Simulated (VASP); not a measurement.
# TlZn2 (P-3m1) in VASP: notebook

Runs on TlZn2. Level: PBE. Tasks: single point, relaxation of cell and atoms.

Everything below comes from runs of VASP 6.6.1. Logs are shortened: lines on timing, memory, paths and dates and some standing lists are left out, and cuts for length are marked.

**1. The cell of the first run**

It takes space group P-3m1 (No. 164, trigonal). The conventional cell has a = 2.999 Å, b = 2.999 Å, c = 7.618 Å, α = 90.00°, β = 90.00°, γ = 120.00°. Zn (site symmetry 3m) has 9 Zn at 2.72 to 3.00 Å and 3 Tl at 3.26 Å within 3.6 Å. Tl (site symmetry -3m) has 6 Tl at 3.00 Å and 6 Zn at 3.26 Å within 3.9 Å.

The cell was generated, and may not be a known phase.

**2. Single point, PBE**

INCAR reads:

```
SYSTEM = TlZn2
PREC = Accurate ; ENCUT = 500
EDIFF = 1E-6 ; ISMEAR = 0
SIGMA = 0.1 ; LREAL = .FALSE.
LASPH = .TRUE. ; NELM = 120
ALGO = Normal ; ISIF = 2
LWAVE = .FALSE. ; LCHARG = .FALSE.
GGA = PE ; NBANDS = 26
GGA_COMPAT = .FALSE.
```

KPOINTS reads:

```
Automatic mesh
0
G
  6 6 2
  0 0 0
```

POSCAR reads:

```
TlZn2
1.0
    2.9991467800      0.0000000000      0.0000000000
   -1.4995733900      2.5973373000      0.0000000000
    0.0000000000      0.0000000000      7.6184052200
Zn Tl
2 1
Direct
    0.3333333300      0.6666666700      0.8625969100
    0.6666666700      0.3333333300      0.1374030900
    0.0000000000      0.0000000000      0.5000000000
```

Potentials or basis: VASP PAW PBE potentials, release 64 (Zn, Tl_d).

Started as:

```
cat potpaw_PBE.64/Zn/POTCAR potpaw_PBE.64/Tl_d/POTCAR > POTCAR
mpirun -np 1 vasp_std > vasp.out
```

OUTCAR:

```text
SYSTEM = TlZn2
   PREC = Accurate
   ENCUT = 500
   EDIFF = 1E-6
   ISMEAR = 0
   LREAL = .FALSE.
   LASPH = .TRUE.
   NELM = 120
   ISIF = 2
   GGA = PE

 ion  position               nearest neighbor table
   1  0.333  0.667  0.863-   2 2.72   2 2.72   2 2.72   3 3.26   3 3.26   3 3.26
   2  0.667  0.333  0.137-   1 2.72   1 2.72   1 2.72   3 3.26   3 3.26   3 3.26
   3  0.000  0.000  0.500-   1 3.26   2 3.26   1 3.26   2 3.26   2 3.26   1 3.26

  LATTYP: Found a hexagonal cell.
 ALAT       =     2.9991467800
 C/A-ratio  =     2.5401908539

  Lattice vectors:

 A1 = (   2.9991467800,   0.0000000000,   0.0000000000)
 A2 = (  -1.4995733900,   2.5973373000,   0.0000000000)
 A3 = (   0.0000000000,   0.0000000000,   7.6184052200)

Analysis of symmetry for initial positions (statically):
=====================================================================
 Subroutine PRICEL returns:
 Original cell was already a primitive cell.

 Routine SETGRP: Setting up the symmetry group for a
 hexagonal supercell.

 Subroutine GETGRP returns: Found 12 space group operations
 (whereof 12 operations were pure point group operations)
 out of a pool of 24 trial point group operations.

The static configuration has the point symmetry D_3d.

Analysis of symmetry for dynamics (positions and initial velocities):
=====================================================================
 Subroutine PRICEL returns:
 Original cell was already a primitive cell.

 Routine SETGRP: Setting up the symmetry group for a
 hexagonal supercell.

 Subroutine GETGRP returns: Found 12 space group operations
 (whereof 12 operations were pure point group operations)
 out of a pool of 24 trial point group operations.

The dynamic configuration has the point symmetry D_3d.

 Subroutine INISYM returns: Found 12 space group operations
 (whereof 12 operations are pure point group operations),
 and found     1 'primitive' translations

----------------------------------------------------------------------------------------

                                     Primitive cell

  volume of cell :      59.3458

  direct lattice vectors                    reciprocal lattice vectors
     2.999146780  0.000000000  0.000000000     0.333428163  0.192504839  0.000000000
    -1.499573390  2.597337300  0.000000000     0.000000000  0.385009679  0.000000000
     0.000000000  0.000000000  7.618405220     0.000000000  0.000000000  0.131261067

  length of vectors
     2.999146780  2.999146779  7.618405220     0.385009679  0.385009679  0.131261067

  position of ions in fractional coordinates (direct lattice)
     0.333333330  0.666666670  0.862596910
     0.666666670  0.333333330  0.137403090
     0.000000000  0.000000000  0.500000000

  ion indices of the primitive-cell ions
   primitive index   ion index
                 1           1
                 2           2
                 3           3

----------------------------------------------------------------------------------------

 KPOINTS: Automatic mesh

Automatic generation of k-mesh.
 Grid dimensions read from file:
 generate k-points for:    6    6    2

 Generating k-lattice:

  Cartesian coordinates                     Fractional coordinates (reciprocal lattice)
     0.055571360  0.032084140  0.000000000     0.166666667  0.000000000  0.000000000
     0.000000000  0.064168280  0.000000000     0.000000000  0.166666667  0.000000000
     0.000000000  0.000000000  0.065630534     0.000000000  0.000000000  0.500000000

  Length of vectors
     0.064168280  0.064168280  0.065630534

  Shift w.r.t. Gamma in fractional coordinates (k-lattice)
     0.000000000  0.000000000  0.000000000

 Subroutine IBZKPT returns following result:
 ===========================================

 Found     14 irreducible k-points:

 Following reciprocal coordinates:
            Coordinates               Weight
  0.000000  0.000000  0.000000      1.000000
  0.166667  0.000000  0.000000      6.000000
  0.333333  0.000000  0.000000      6.000000
  0.500000  0.000000  0.000000      3.000000
  0.166667  0.166667  0.000000      6.000000
  0.333333  0.166667  0.000000     12.000000
  0.333333  0.333333  0.000000      2.000000
  0.000000  0.000000  0.500000      1.000000
  0.166667  0.000000  0.500000      6.000000
  0.333333  0.000000  0.500000      6.000000
  0.500000  0.000000  0.500000      3.000000
  0.166667  0.166667  0.500000      6.000000
  0.333333  0.166667  0.500000     12.000000
  0.333333  0.333333  0.500000      2.000000
   k-points           NKPTS =     14   k-points in BZ     NKDIM =     14   number of bands    NBANDS=     26
   number of dos      NEDOS =    301   number of ions     NIONS =      3
   total plane-waves  NPLWV =  32256
   dimension x,y,z NGX =    24 NGY =   24 NGZ =   56
   dimension x,y,z NGXF=    48 NGYF=   48 NGZF=  112
   ions per type =               2   1
   NGX,Y,Z   is equivalent  to a cutoff of  13.30, 13.30, 12.22 a.u.
   NGXF,Y,Z  is equivalent  to a cutoff of  26.61, 26.61, 24.44 a.u.
 SYSTEM =  TlZn2
   PREC   = accura    normal or accurate (medium, high low for compatibility)
   ISTART =      0    job   : 0-new  1-cont  2-samecut
   ICHARG =      2    charge: 1-file 2-atom 10-const
   ISPIN  =      1    spin polarized calculation?
   LNONCOLLINEAR =      F non collinear calculations
   LSORBIT =      F    spin-orbit coupling
   LASPH  =      T    aspherical Exc in radial PAW
   ENCUT  =  500.0 eV  36.75 Ry    6.06 a.u.   5.47  5.47 13.89*2*pi/ulx,y,z
   NELM   =    120;   NELMIN=  2; NELMDL= -5     # of ELM steps
   EDIFF  = 0.1E-05   stopping-criterion for ELM
   LREAL  =      F    real-space projection
   EDIFFG = 0.1E-04   stopping-criterion for IOM
   NSW    =      0    number of steps for IOM
   IBRION =     -1    ionic relax: 0-MD 1-quasi-New 2-CG
   NFREE  =      0    steps in history (QN), initial steepest desc. (CG)
   ISIF   =      2    stress and relaxation
   ISYM   =      2    0-nonsym 1-usesym 2-fastsym
   POTIM  = 0.5000    time-step for ionic-motion
   TEBEG  =    0.0;   TEEND  =   0.0 temperature during run
   PSTRESS=    0.0 pullay stress
   NELECT =      37.0000    total number of electrons
   NUPDOWN=      -1.0000    fix difference up-down
   EMIN   =  10.00;   EMAX   =-10.00  energy-range for DOS
   EFERMI =   0.00;   METHOD = LEGACY
   ISMEAR =     0;   SIGMA  =   0.10  broadening in eV -4-tet -1-fermi 0-gaus
   EFERMI_NEDOS =   21; number of points for ismear=-14 and -15
   IALGO  =     38    algorithm
   IMIX   =      4    mixing-type and parameters
     AMIX     =   0.40;   BMIX     =  1.00
     AMIX_MAG =   1.60;   BMIX_MAG =  1.00
  volume/ion in A,a.u.               =      19.78       133.50
  Fermi-wavevector in a.u.,A,eV,Ry     =   1.398552  2.642881 26.612293  1.955948
  Thomas-Fermi vector in A             =   2.521699
   LORBIT       =      0    0 simple, 1 ext, 2 COOP (PROOUT), +10 PAW based schemes
   GGA     = PE    functional components
   LHFCALC =     F    Hartree Fock is set to
   AEXX    =    0.0000 exact exchange contribution
   IVDW    =     0    specifies the selected vdW correction
   LEPSILON=     F    determine dielectric tensor
   LRPA    =     F    only Hartree local field effects (RPA)
 non-spin polarized calculation
 Gauss-broadening in eV      SIGMA  =   0.10
  energy-cutoff  :      500.00
  volume of cell :       59.35
 maximum number of plane-waves:      1552
 NGX is ok and might be reduce to    24

 number of electron      36.9999991 magnetization

 Free energy of the ion-electron system (eV)
  ---------------------------------------------------
  ext. energy  EPLUGINS =         0.00000000
  ---------------------------------------------------
  free energy    TOTEN  =        -3.58848193 eV

  energy without entropy =       -3.58373136  energy(sigma->0) =       -3.58610664

 E-fermi :   4.5464     XC(G=0): -10.8982

 val. band max:        4.5102720599   @ k =   0.3333   0.3333   0.5000
 cond. band min:       4.6486494253   @ k =   0.5000   0.0000   0.0000
 fundamental gap:      0.1383773654
 Fermi energy:         4.5464499768

 k-point     1 :       0.0000    0.0000    0.0000
  band No.  band energies     occupation
      1      -7.8140      2.00000
      2      -7.1923      2.00000
      3      -7.1923      2.00000
      4      -6.3888      2.00000
      5      -6.3888      2.00000
      6      -5.6196      2.00000
[... 18 lines left out ...]
     25      17.8952      0.00000
     26      18.6470      0.00000

 k-point     2 :       0.1667    0.0000    0.0000
  band No.  band energies     occupation
      1      -7.5667      2.00000
      2      -7.1943      2.00000
      3      -6.9136      2.00000
      4      -6.6476      2.00000
      5      -6.4348      2.00000
      6      -5.0591      2.00000
[... 18 lines left out ...]
     25      16.9971      0.00000
     26      17.3485      0.00000

 k-point     3 :       0.3333    0.0000    0.0000
  band No.  band energies     occupation
      1      -7.7874      2.00000
      2      -7.0857      2.00000
      3      -6.6864      2.00000
      4      -6.5257      2.00000
      5      -6.3082      2.00000
      6      -3.2344      2.00000
[... 18 lines left out ...]
     25      14.8058      0.00000
     26      15.9065      0.00000

 k-point     4 :       0.5000    0.0000    0.0000
  band No.  band energies     occupation
      1      -7.9420      2.00000
      2      -7.2768      2.00000
      3      -6.5705      2.00000
      4      -6.4717      2.00000
      5      -5.9763      2.00000
      6      -3.0732      2.00000
[... 18 lines left out ...]
     25      13.2179      0.00000
     26      13.7882      0.00000
[... 206 lines left out ...]
      1      -7.3914      2.00000
      2      -7.1787      2.00000
      3      -6.9452      2.00000
      4      -6.5495      2.00000
      5      -6.4653      2.00000
      6      -3.5876      2.00000
[... 18 lines left out ...]
     25      14.3190      0.00000
     26      15.1357      0.00000

 k-point    13 :       0.3333    0.1667    0.5000
  band No.  band energies     occupation
      1      -7.5677      2.00000
      2      -7.1683      2.00000
      3      -6.6955      2.00000
      4      -6.6384      2.00000
      5      -6.2820      2.00000
      6      -3.0149      2.00000
[... 18 lines left out ...]
     25      11.1438      0.00000
     26      13.5946      0.00000

 k-point    14 :       0.3333    0.3333    0.5000
  band No.  band energies     occupation
      1      -6.9981      2.00000
      2      -6.9981      2.00000
      3      -6.9117      2.00000
      4      -6.9117      2.00000
      5      -6.5452      2.00000
      6      -2.9833      2.00000
[... 18 lines left out ...]
     25      10.0062      0.00000
     26      11.0239      0.00000

------------------------ aborting loop because EDIFF is reached ----------------------------------------

  FORCE on cell =-STRESS in cart. coord.  units (eV):
  Direction    XX          YY          ZZ          XY          YZ          ZX
  --------------------------------------------------------------------------------------
  -------------------------------------------------------------------------------------
  Total        2.7962219      2.7962219      0.1746205      0.0000000     -0.0000000      0.0000000
  in kB       75.4904613     75.4904612      4.7142831      0.0000000     -0.0000000      0.0000000
  external PRESSURE =      51.8984019 kB  Pullay stress =       0.0000000 kB

 VOLUME and BASIS-vectors are now :
 -----------------------------------------------------------------------------
  energy-cutoff  :      500.00
  volume of cell :       59.35
      direct lattice vectors                 reciprocal lattice vectors
     2.999146780  0.000000000  0.000000000     0.333428163  0.192504839  0.000000000
    -1.499573390  2.597337300  0.000000000     0.000000000  0.385009679  0.000000000
     0.000000000  0.000000000  7.618405220     0.000000000  0.000000000  0.131261067

 POSITION                                       TOTAL-FORCE (eV/Angst)
 -----------------------------------------------------------------------------------
     -0.00000      1.73156      6.57161        -0.000000      0.000000     -0.350729
      1.49957      0.86578      1.04679         0.000000      0.000000      0.350729
      0.00000      0.00000      3.80920        -0.000000      0.000000      0.000000
 -----------------------------------------------------------------------------------
    total drift:                               -0.000000     -0.000000      0.000000

  FREE ENERGIE OF THE ION-ELECTRON SYSTEM (eV)
  ---------------------------------------------------
  free  energy   TOTEN  =        -3.5884819265 eV

  energy  without entropy=       -3.5837313595  energy(sigma->0) =       -3.58610664
```

Run time: 27 s. Hardware: 1 thread of Intel Xeon 8259CL, shared host; peak memory 0.18 GiB.

Results:

| Item | Value |
| --- | --- |
| Free energy | -3.5885 eV |
| Pressure | 5.2 GPa |
| Largest force | 0.351 eV/Å |
| Band gap on the k mesh | zero (an odd number of electrons rules out a gap without spin polarisation) |

Forces in eV/Å, atoms in the order of the input:
```
Zn   0.000  0.000 -0.351
Zn   0.000  0.000  0.351
Tl   0.000  0.000  0.000
```

Caveat: the k points lie up to 0.41 Å⁻¹ apart, too coarse for converged energies and pressures of a metal; spin-orbit coupling is left out, which moves the levels of the heavy elements.

**3. Single point, PBE**

This run uses another cell than the first one, of 21.62 Å³/atom.

INCAR reads:

```
PREC     = Accurate       # precision mode
ENCUT    = 500            # plane-wave cutoff, eV
EDIFF    = 1E-6           # SCF threshold, eV
ISMEAR   = 0              # smearing method
SIGMA    = 0.1            # smearing width, eV
LREAL    = F              # projectors in reciprocal space
LASPH    = T              # aspherical terms in the spheres
NELM     = 120            # most SCF steps
ALGO     = Normal         # electronic algorithm
ISIF     = 2              # what is computed and relaxed
LWAVE    = F              # write WAVECAR
LCHARG   = T              # write CHGCAR
GGA      = PE             # functional
LELF     = T              # ELF
LVHAR    = T            
NBANDS   = 26             # bands
GGA_COMPAT= F
```

KPOINTS reads:

```
regular mesh
0
Gamma
  6 6 2
```

POSCAR reads:

```
TlZn2
1.0
    3.5393598378      0.0000000000      0.0000000000
   -1.7696799189      3.0651755327      0.0000000000
    0.0000000000      0.0000000000      5.9773631754
Zn Tl
2 1
Direct
    0.3333333333      0.6666666667      0.8658939274
    0.6666666667      0.3333333333      0.1341060726
    0.0000000000      0.0000000000      0.5000000000
```

Potentials or basis: VASP PAW PBE potentials, release 64 (Zn, Tl_d).

Started as:

```
cat potpaw_PBE.64/Zn/POTCAR potpaw_PBE.64/Tl_d/POTCAR > POTCAR
mpirun -np 1 vasp_std > vasp.out
```

Wall time 32 s (1 thread of Intel Xeon 8259CL, shared host); peak memory 0.19 GiB.

The run converged. Its results:

```
Free energy            : -3.9682 eV
Pressure               : 0.1 GPa
Largest force          : 0.010 eV/Å
Band gap on the k mesh : zero (an odd number of electrons rules out a gap without spin polarisation)
```

Forces in eV/Å, atoms in the order of the input:
```
Zn   0.000  0.000 -0.010
Zn   0.000  0.000  0.010
Tl   0.000  0.000  0.000
```

Stress tensor (GPa, compression positive):
```
0.12 0.00 0.00
0.00 0.12 0.00
0.00 0.00 0.02
```

Levels at points of the mesh, in eV from the Fermi level:
| k point | band 16 | band 17 | band 18 | band 19 | band 20 | band 21 |
| --- | --- | --- | --- | --- | --- | --- |
| (0.00, 0.00, 0.00) | -6.82 | -5.14 | -4.10 | 7.12 | 7.12 | 7.23 |
| (0.50, 0.00, 0.00) | -5.66 | -4.40 | -0.76 | -0.75 | 0.39 | 1.04 |
| (0.00, 0.00, 0.50) | -6.78 | -6.78 | 0.34 | 2.01 | 6.68 | 6.68 |
| (0.50, 0.00, 0.50) | -5.06 | -3.39 | -3.31 | -2.93 | 4.15 | 4.26 |

Caveat: the k points lie up to 0.53 Å⁻¹ apart, too coarse for converged energies and pressures of a metal; spin-orbit coupling is left out, which moves the levels of the heavy elements.

**4. Relaxation of cell and atoms, PBE**

INCAR reads:

```
SYSTEM = TlZn2
ALGO = Normal ; EDIFF = 1E-7
EDIFFG = -0.04 ; ENCUT = 500
GGA = PE ; GGA_COMPAT = .False.
IBRION = 2 ; ISIF = 3
ISMEAR = 0 ; LASPH = .True.
LCHARG = .False. ; LREAL = .False.
LWAVE = .False. ; NELM = 120
NELMIN = 4 ; NSW = 90
PREC = Accurate ; SIGMA = 0.1
```

KPOINTS reads:

```
k-points
0
Gamma
  6 6 2
  0 0 0
```

POSCAR reads:

```
TlZn2
1.0
    2.9991467800      0.0000000000      0.0000000000
   -1.4995733900      2.5973373000      0.0000000000
    0.0000000000      0.0000000000      7.6184052200
Zn Tl
2 1
Direct
    0.3333333300      0.6666666700      0.8625969100
    0.6666666700      0.3333333300      0.1374030900
    0.0000000000      0.0000000000      0.5000000000
```

Started as:

```
cat potpaw_PBE.64/Zn/POTCAR potpaw_PBE.64/Tl_d/POTCAR > POTCAR
mpirun -np 1 vasp_std > vasp.out
```

Wall time 7.6 min (1 thread of Intel Xeon 8259CL, shared host); peak memory 0.19 GiB.

Results (log left out):

```yaml
Free_energy: -3.9158 eV
Relaxed_volume: 20.97 Å³/atom
Relaxed_cell: a = 3.406 Å, b = 3.406 Å, c = 6.263 Å, α = 90.00°, β = 90.00°, γ = 120.00°
Space_group_after_relaxing_to_0.1_Å: P-3m1 (No. 164)
Energy_gained_by_relaxing: 109.1 meV/atom
Ionic_steps: 19
Pressure_after_relaxing: 0.0 GPa
Largest_force_after_relaxing: 0.039 eV/Å
Band_gap_on_the_k_mesh: zero (an odd number of electrons rules out a gap without spin polarisation)
```

Forces in eV/Å, atoms in the order of the input:
```
Zn   0.000  0.000 -0.039
Zn   0.000  0.000  0.039
Tl   0.000  0.000  0.000
```

Step by step:
```tsv
step	energy change (eV)	largest force (eV/Å)	pressure (GPa)	volume (Å³)
1	0.0000	0.3504	5.19	59.35
2	-0.1356	0.1436	0.39	64.99
3	-0.1411	0.0865	-0.16	66.08
4	-0.1406	0.0125	-1.05	68.31
5	-0.1426	0.0359	-0.61	67.11
6	-0.1513	0.0021	-0.24	66.48
7	-0.1559	0.0232	0.07	65.77
8	-0.1570	0.0581	0.07	65.48
9	-0.1614	0.1534	0.01	64.88
10	-0.1760	0.2597	0.04	63.67
11	-0.1943	0.2381	1.48	61.19
12	-0.2000	0.2142	0.68	62.19
13	-0.2005	0.2215	0.96	61.86
14	-0.2040	0.1934	0.84	62.06
15	-0.2436	0.0859	-0.04	62.30
16	-0.3211	0.0250	-0.13	62.68
17	-0.3268	0.0770	0.12	62.79
18	-0.3268	0.0724	0.04	62.78
19	-0.3273	0.0393	0.03	62.91
```

Final structure:
```xyz
3
Lattice="3.4056 0.0000 0.0000 -1.7028 2.9493 0.0000 0.0000 0.0000 6.2634" Properties=species:S:1:pos:R:3 pbc="T T T"
Zn    0.0000    1.9662    5.3934
Zn    1.7028    0.9831    0.8700
Tl   -1.7028    2.9493    3.1317
```

Levels at points of the mesh, in eV from the Fermi level:
| k point | band 14 | band 15 | band 16 | band 17 | band 18 | band 19 | band 20 | band 21 | band 22 |
| --- | --- | --- | --- | --- | --- | --- | --- | --- | --- |
| (0.00, 0.00, 0.00) | -7.09 | -6.96 | -6.96 | -5.78 | -4.73 | 6.77 | 7.70 | 8.07 | 8.07 |
| (0.50, 0.00, 0.00) | -7.13 | -6.92 | -5.52 | -4.34 | -1.14 | -0.97 | 0.01 | 0.78 | 3.38 |
| (0.00, 0.00, 0.50) | -7.10 | -7.10 | -6.93 | -6.93 | -0.69 | 0.86 | 7.62 | 7.62 | 9.43 |
| (0.50, 0.00, 0.50) | -7.13 | -6.96 | -5.03 | -3.47 | -3.25 | -3.07 | 4.08 | 4.21 | 4.66 |

Caveat: the k points lie up to 0.50 Å⁻¹ apart in the final cell, too coarse for converged energies and pressures of a metal; a cell axis changed by over 15 % at a fixed basis, so the end point is rough; spin-orbit coupling is left out, which moves the levels of the heavy elements.

**5. Overview**

| task | cell | gap on the mesh (eV) | pressure (GPa) | largest force (eV/Å) |
| --- | --- | --- | --- | --- |
| single point | a = 2.999, b = 2.999, c = 7.618 Å, angles 90.0, 90.0, 120.0°, 3 atoms, atomic positions A | none | 5.2 | 0.35 |
| single point | a = 3.539, b = 3.539, c = 5.977 Å, angles 90.0, 90.0, 120.0°, 3 atoms, atomic positions B | none | 0.1 | 0.01 |
| relaxation of cell and atoms | relaxed from a = 2.999, b = 2.999, c = 7.618 Å, angles 90.0, 90.0, 120.0°, 3 atoms, atomic positions A | none | 0.0 | 0.04 |

Alike in all rows: level PBE; potentials or basis VASP PAW PBE potentials, release 64 (Zn, Tl_d); no spin polarisation; k mesh 6 × 6 × 2; cutoff (eV) 500; smearing gaussian 0.1 eV.

Caveats: all runs use coarse meshes; spin-orbit coupling is left out, which moves the levels of the heavy elements; a cell axis changed by over 15 % at a fixed basis, so the end point is rough (at least some runs).

Total energies depend on the potentials used, so only differences within one code and one set of settings carry meaning.

The gap in the log of VASP goes by the Fermi energy; the results here count the filled bands.